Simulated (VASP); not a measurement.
# Fe (R-3) in VASP: relaxation of cell and atoms with PBE

Aim: the relaxation of cell and atoms of Fe with PBE.

Program: VASP 6.6.1. These are calculated values, not measurements. Logs are shortened: lines on timing, memory, paths and dates and some standing lists are left out, and cuts for length are marked.

**1. The cell of the first run**

The structure is trigonal, space group R-3 (No. 148). The conventional cell has a = 9.699 Å, b = 9.699 Å, c = 2.435 Å, α = 90.00°, β = 90.00°, γ = 120.00°. Within 3.0 Å of Fe (site symmetry 1) lie 11 Fe at 2.30 to 2.79 Å.

**2. Relaxation of cell and atoms, PBE**

INCAR reads:

```
SYSTEM = Fe
ALGO = Normal
EDIFF = 1E-7
EDIFFG = -0.04
ENCUT = 600
GGA = PE
IBRION = 2
ISIF = 3
ISMEAR = 0
LASPH = .True.
LCHARG = .False.
LREAL = .False.
LWAVE = .False.
NELM = 100
NSW = 90
PREC = Accurate
SIGMA = 0.1
```

KPOINTS reads:

```
k-points
0
Gamma
  9 9 9
  0 0 0
```

POSCAR reads:

```
Fe
1.0
    4.8494446827      2.7998281930      0.8115956778
   -4.8494446827      2.7998281930      0.8115956778
    0.0000000000     -5.5996563860      0.8115956778
Fe
6
Direct
    0.4685452396      0.2229549229      0.0672349605
    0.0672349605      0.4685452396      0.2229549229
    0.2229549229      0.0672349605      0.4685452396
    0.5314547604      0.7770450771      0.9327650395
    0.9327650395      0.5314547604      0.7770450771
    0.7770450771      0.9327650395      0.5314547604
```

Potentials or basis: VASP PAW PBE potentials, release 64 (Fe).

The run is started by

```sh
> cat potpaw_PBE.64/Fe/POTCAR > POTCAR
> mpirun -np 1 vasp_std > vasp.out
```

OUTCAR:

```text
SYSTEM = Fe
   EDIFF = 1E-7
   EDIFFG = -0.04
   ENCUT = 600
   GGA = PE
   IBRION = 2
   ISIF = 3
   ISMEAR = 0
   LASPH = .True.
   LREAL = .False.
   NELM = 100
   NSW = 90
   PREC = Accurate

 ion  position               nearest neighbor table
   1  0.469  0.223  0.067-   6 2.30   5 2.30   6 2.32   5 2.32   2 2.41   3 2.41   4 2.52   2 2.79
                             3 2.79
   2  0.067  0.469  0.223-   6 2.30   4 2.30   6 2.32   4 2.32   3 2.41   1 2.41   5 2.52   3 2.79
                             1 2.79
   3  0.223  0.067  0.469-   4 2.30   5 2.30   4 2.32   5 2.32   2 2.41   1 2.41   6 2.52   2 2.79
                             1 2.79
   4  0.531  0.777  0.933-   3 2.30   2 2.30   3 2.32   2 2.32   5 2.41   6 2.41   1 2.52   5 2.79
                             6 2.79
   5  0.933  0.531  0.777-   3 2.30   1 2.30   3 2.32   1 2.32   6 2.41   4 2.41   2 2.52   6 2.79
                             4 2.79
   6  0.777  0.933  0.531-   1 2.30   2 2.30   1 2.32   2 2.32   5 2.41   4 2.41   3 2.52   5 2.79
                             4 2.79

  LATTYP: Found a trigonal (rhomboedric) cell.
 ALAT       =     5.6581657085
 COS(alpha) =    -0.4691383327

  Lattice vectors:

 A1 = (   4.8494446827,   2.7998281930,   0.8115956778)
 A2 = (  -4.8494446827,   2.7998281930,   0.8115956778)
 A3 = (   0.0000000000,  -5.5996563860,   0.8115956778)

Analysis of symmetry for initial positions (statically):
=====================================================================
 Subroutine PRICEL returns:
 Original cell was already a primitive cell.

 Routine SETGRP: Setting up the symmetry group for a
 trigonal (rhombohedral) supercell.

 Subroutine GETGRP returns: Found  6 space group operations
 (whereof  6 operations were pure point group operations)
 out of a pool of 12 trial point group operations.

The static configuration has the point symmetry S_6 .

Analysis of symmetry for dynamics (positions and initial velocities):
=====================================================================
 Subroutine PRICEL returns:
 Original cell was already a primitive cell.

 Routine SETGRP: Setting up the symmetry group for a
 trigonal (rhombohedral) supercell.

 Subroutine GETGRP returns: Found  6 space group operations
 (whereof  6 operations were pure point group operations)
 out of a pool of 12 trial point group operations.

The dynamic configuration has the point symmetry S_6 .

 Subroutine INISYM returns: Found  6 space group operations
 (whereof  6 operations are pure point group operations),
 and found     1 'primitive' translations

----------------------------------------------------------------------------------------

                                     Primitive cell

  volume of cell :      66.1172

  direct lattice vectors                    reciprocal lattice vectors
     4.849444683  2.799828193  0.811595678     0.103104589  0.059527462  0.410713539
    -4.849444683  2.799828193  0.811595678    -0.103104589  0.059527462  0.410713539
     0.000000000 -5.599656386  0.811595678     0.000000000 -0.119054924  0.410713539

  length of vectors
     5.658165709  5.658165709  5.658165709     0.427620961  0.427620961  0.427620961

  position of ions in fractional coordinates (direct lattice)
     0.468545240  0.222954923  0.067234961
     0.067234961  0.468545240  0.222954923
     0.222954923  0.067234961  0.468545240
     0.531454760  0.777045077  0.932765039
     0.932765039  0.531454760  0.777045077
     0.777045077  0.932765039  0.531454760

  ion indices of the primitive-cell ions
   primitive index   ion index
                 1           1
                 2           2
                 3           3
                 4           4
                 5           5
                 6           6

----------------------------------------------------------------------------------------

 KPOINTS: k-points

Automatic generation of k-mesh.
 Grid dimensions read from file:
 generate k-points for:    9    9    9

 Generating k-lattice:

  Cartesian coordinates                     Fractional coordinates (reciprocal lattice)
     0.011456065  0.006614162  0.045634838     0.111111111 -0.000000000  0.000000000
    -0.011456065  0.006614162  0.045634838    -0.000000000  0.111111111  0.000000000
     0.000000000 -0.013228325  0.045634838     0.000000000  0.000000000  0.111111111

  Length of vectors
     0.047513440  0.047513440  0.047513440

  Shift w.r.t. Gamma in fractional coordinates (k-lattice)
     0.000000000  0.000000000  0.000000000

 Subroutine IBZKPT returns following result:
 ===========================================

 Found    125 irreducible k-points:

 Following reciprocal coordinates:
            Coordinates               Weight
  0.000000  0.000000  0.000000      1.000000
  0.111111 -0.000000  0.000000      6.000000
  0.222222 -0.000000  0.000000      6.000000
  0.333333 -0.000000 -0.000000      6.000000
  0.444444 -0.000000  0.000000      6.000000
  0.111111  0.111111  0.000000      6.000000
[... 16 lines left out ...]
  0.444444  0.222222  0.000000      6.000000
 -0.444444  0.000000 -0.222222      6.000000
 [... further k-points ...]
   k-points           NKPTS =    125   k-points in BZ     NKDIM =    125   number of bands    NBANDS=     28
   number of dos      NEDOS =    301   number of ions     NIONS =      6
   total plane-waves  NPLWV = 110592
   dimension x,y,z NGX =    48 NGY =   48 NGZ =   48
   dimension x,y,z NGXF=    96 NGYF=   96 NGZF=   96
   ions per type =               6
   NGX,Y,Z   is equivalent  to a cutoff of  14.10, 14.10, 14.10 a.u.
   NGXF,Y,Z  is equivalent  to a cutoff of  28.21, 28.21, 28.21 a.u.
 SYSTEM =  Fe
   PREC   = accura    normal or accurate (medium, high low for compatibility)
   ISTART =      0    job   : 0-new  1-cont  2-samecut
   ICHARG =      2    charge: 1-file 2-atom 10-const
   ISPIN  =      1    spin polarized calculation?
   LNONCOLLINEAR =      F non collinear calculations
   LSORBIT =      F    spin-orbit coupling
   LASPH  =      T    aspherical Exc in radial PAW
   ENCUT  =  600.0 eV  44.10 Ry    6.64 a.u.  11.30 11.30 11.30*2*pi/ulx,y,z
   NELM   =    100;   NELMIN=  2; NELMDL= -5     # of ELM steps
   EDIFF  = 0.1E-06   stopping-criterion for ELM
   LREAL  =      F    real-space projection
   EDIFFG = -.4E-01   stopping-criterion for IOM
   NSW    =     90    number of steps for IOM
   IBRION =      2    ionic relax: 0-MD 1-quasi-New 2-CG
   NFREE  =      1    steps in history (QN), initial steepest desc. (CG)
   ISIF   =      3    stress and relaxation
   ISYM   =      2    0-nonsym 1-usesym 2-fastsym
   POTIM  = 0.5000    time-step for ionic-motion
   TEBEG  =    0.0;   TEEND  =   0.0 temperature during run
   PSTRESS=    0.0 pullay stress
   NELECT =      48.0000    total number of electrons
   NUPDOWN=      -1.0000    fix difference up-down
   EMIN   =  10.00;   EMAX   =-10.00  energy-range for DOS
   EFERMI =   0.00;   METHOD = LEGACY
   ISMEAR =     0;   SIGMA  =   0.10  broadening in eV -4-tet -1-fermi 0-gaus
   EFERMI_NEDOS =   21; number of points for ismear=-14 and -15
   IALGO  =     38    algorithm
   IMIX   =      4    mixing-type and parameters
     AMIX     =   0.40;   BMIX     =  1.00
     AMIX_MAG =   1.60;   BMIX_MAG =  1.00
  volume/ion in A,a.u.               =      11.02        74.36
  Fermi-wavevector in a.u.,A,eV,Ry     =   1.471354  2.780456 29.455009  2.164882
  Thomas-Fermi vector in A             =   2.586500
   LORBIT       =      0    0 simple, 1 ext, 2 COOP (PROOUT), +10 PAW based schemes
   GGA     = PE    functional components
   LHFCALC =     F    Hartree Fock is set to
   AEXX    =    0.0000 exact exchange contribution
   IVDW    =     0    specifies the selected vdW correction
   LEPSILON=     F    determine dielectric tensor
   LRPA    =     F    only Hartree local field effects (RPA)
 conjugate gradient relaxation of ions
 non-spin polarized calculation
 Gauss-broadening in eV      SIGMA  =   0.10
  energy-cutoff  :      600.00
  volume of cell :       66.12
 maximum number of plane-waves:      2235
 NGX is ok and might be reduce to    48
   NGX = 23   NGY = 23   NGZ = 23

--------------------------------------- Ionic step        1  -------------------------------------------

 number of electron      48.0000001 magnetization

 Free energy of the ion-electron system (eV)
  ---------------------------------------------------
  ext. energy  EPLUGINS =         0.00000000
  ---------------------------------------------------
  free energy    TOTEN  =       -46.81483937 eV

  energy without entropy =      -46.76790577  energy(sigma->0) =      -46.79137257

------------------------ aborting loop because EDIFF is reached ----------------------------------------

  FORCE on cell =-STRESS in cart. coord.  units (eV):
  Direction    XX          YY          ZZ          XY          YZ          ZX
  --------------------------------------------------------------------------------------
  -------------------------------------------------------------------------------------
  Total       -0.2378416     -0.2378416     -0.4788403      0.0000006      0.0000000      0.0000000
  in kB       -5.7634699     -5.7634699    -11.6034445      0.0000140      0.0000000      0.0000000
  external PRESSURE =      -7.7101281 kB  Pullay stress =       0.0000000 kB
[... 65 lines left out ...]
  energy  without entropy=      -46.7679660799  energy(sigma->0) =      -46.79128005

--------------------------------------- Ionic step        3  -------------------------------------------

 number of electron      48.0000001 magnetization

 Free energy of the ion-electron system (eV)
  ---------------------------------------------------
  ext. energy  EPLUGINS =         0.00000000
  ---------------------------------------------------
  free energy    TOTEN  =       -46.81559331 eV

  energy without entropy =      -46.76880376  energy(sigma->0) =      -46.79219853

 E-fermi :   6.0960     XC(G=0): -13.2596

 val. band max:        6.0911187146   @ k =   0.2222   0.2222   0.2222
 cond. band min:       6.0972429589   @ k =  -0.4444   0.3333  -0.0000
 fundamental gap:      0.0061242444
 Fermi energy:         6.0960313626

 k-point     1 :       0.0000    0.0000    0.0000
  band No.  band energies     occupation
      1      -2.3799      2.00000
      2       1.4595      2.00000
      3       1.7292      2.00000
      4       1.7292      2.00000
      5       1.9808      2.00000
      6       1.9808      2.00000
[... 733 lines left out ...]
     27       6.5691      0.00000
     28       6.8930      0.00000

 [... further k-points ...]

------------------------ aborting loop because EDIFF is reached ----------------------------------------

  FORCE on cell =-STRESS in cart. coord.  units (eV):
  Direction    XX          YY          ZZ          XY          YZ          ZX
  --------------------------------------------------------------------------------------
  -------------------------------------------------------------------------------------
  Total        0.0848117      0.0848117      0.0130901      0.0000006      0.0000000     -0.0000000
  in kB        2.0626004      2.0626004      0.3183486      0.0000144      0.0000000     -0.0000000
  external PRESSURE =       1.4811831 kB  Pullay stress =       0.0000000 kB
[... 21 lines left out ...]
  FREE ENERGIE OF THE ION-ELECTRON SYSTEM (eV)
  ---------------------------------------------------
  free  energy   TOTEN  =       -46.8155933082 eV

  energy  without entropy=      -46.7688037565  energy(sigma->0) =      -46.79219853

 reached required accuracy - stopping structural energy minimisation
```

Run time: 28 min. Hardware: 1 thread of Intel Xeon Platinum 8259CL at 2.50GHz (Skylake/Cascade Lake), shared host; peak memory 0.47 GiB.

What came out:

- Free energy: -46.8156 eV
- Relaxed volume: 10.98 Å³/atom
- Relaxed cell: a = 5.653 Å, b = 5.653 Å, c = 5.653 Å, α = 117.98°, β = 117.98°, γ = 117.98°
- Space group after relaxing (to 0.05 Å): R-3 (No. 148)
- Energy gained by relaxing: 0.1 meV/atom
- Ionic steps: 3
- Pressure after relaxing: 0.1 GPa
- Largest force after relaxing: 0.029 eV/Å
- Band gap on the k mesh: zero (band 24 reaches 6.61 eV, above the bottom of band 25 at 5.63 eV)

Forces in eV/Å, atoms in the order of the input:
```
Fe   0.021  0.007 -0.019
Fe  -0.017  0.014 -0.019
Fe  -0.004 -0.022 -0.019
Fe  -0.021 -0.007  0.019
Fe   0.017 -0.014  0.019
Fe   0.004  0.022  0.019
```

Stress tensor (GPa, compression positive):
```
0.21 0.00 0.00
0.00 0.21 0.00
0.00 0.00 0.03
```

Step by step:
```csv
step,energy change (eV),largest force (eV/Å),pressure (GPa),volume (Å³)
1,0.0000,0.0394,-0.77,66.12
2,0.0002,0.0185,1.22,65.61
3,-0.0008,0.0293,0.15,65.88
```

Final structure:
```cif
data_structure
_symmetry_space_group_name_H-M 'P 1'
_symmetry_Int_Tables_number 1
_cell_length_a 5.6530
_cell_length_b 5.6530
_cell_length_c 5.6530
_cell_angle_alpha 117.982
_cell_angle_beta 117.982
_cell_angle_gamma 117.982
_cell_volume 65.88
loop_
_atom_site_label
_atom_site_type_symbol
_atom_site_fract_x
_atom_site_fract_y
_atom_site_fract_z
_atom_site_occupancy
Fe1 Fe 0.46839 0.22268 0.06696 1
Fe2 Fe 0.06696 0.46839 0.22268 1
Fe3 Fe 0.22268 0.06696 0.46839 1
Fe4 Fe 0.53161 0.77732 0.93304 1
Fe5 Fe 0.93304 0.53161 0.77732 1
Fe6 Fe 0.77732 0.93304 0.53161 1
```

Caveat: the run has no spin polarisation. Spin polarisation is off, so any magnetic state and its effect on volume and gap are missing.
